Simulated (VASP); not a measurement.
# C: phonons with PBE+D3(BJ)

The system is C.

```xyz
2
Lattice="2.4633 0.0000 0.0000 -1.2317 2.1333 0.0000 0.0000 0.0000 3.4992" Properties=species:S:1:pos:R:3 pbc="T T T"
C     0.0000    1.4222    0.0000
C     1.2317    0.7111    0.0000
```

| Quantity | Value |
| --- | --- |
| Program | VASP 6.6.1 |
| Task | phonons |
| Functional | PBE |
| Dispersion | D3(BJ) |
| Potentials or basis | VASP PAW PBE potentials, release 64 (C) |
| Cutoff | 520 eV |
| k mesh | 18 × 18 × 12 |
| Occupations | fermi-dirac, width 0.15 eV |
| Spin | no spin polarisation |
| Dipole correction | no |
| Further INCAR settings | ALGO = Normal; EDIFF = 1e-08; IBRION = 6; POTIM = 0.015; NSW = 1 |

| Property | Result |
| --- | --- |
| Highest phonon frequency at Γ | 1565 cm⁻¹ |
| Dispersion energy per atom | -0.149 eV |

Phonon frequencies in cm⁻¹ (negative: imaginary):
```
              q point          frequencies
(0.000, 0.000, 0.000)  0 0 0 871 1565 1565
```

It took 2.7 min on 1 thread of Intel(R) Xeon(R) Platinum 8559C (Emerald Rapids), on a shared host, peak memory 0.34 GiB.

Caveat: the cell stands under pressure or tension, which shifts response properties.
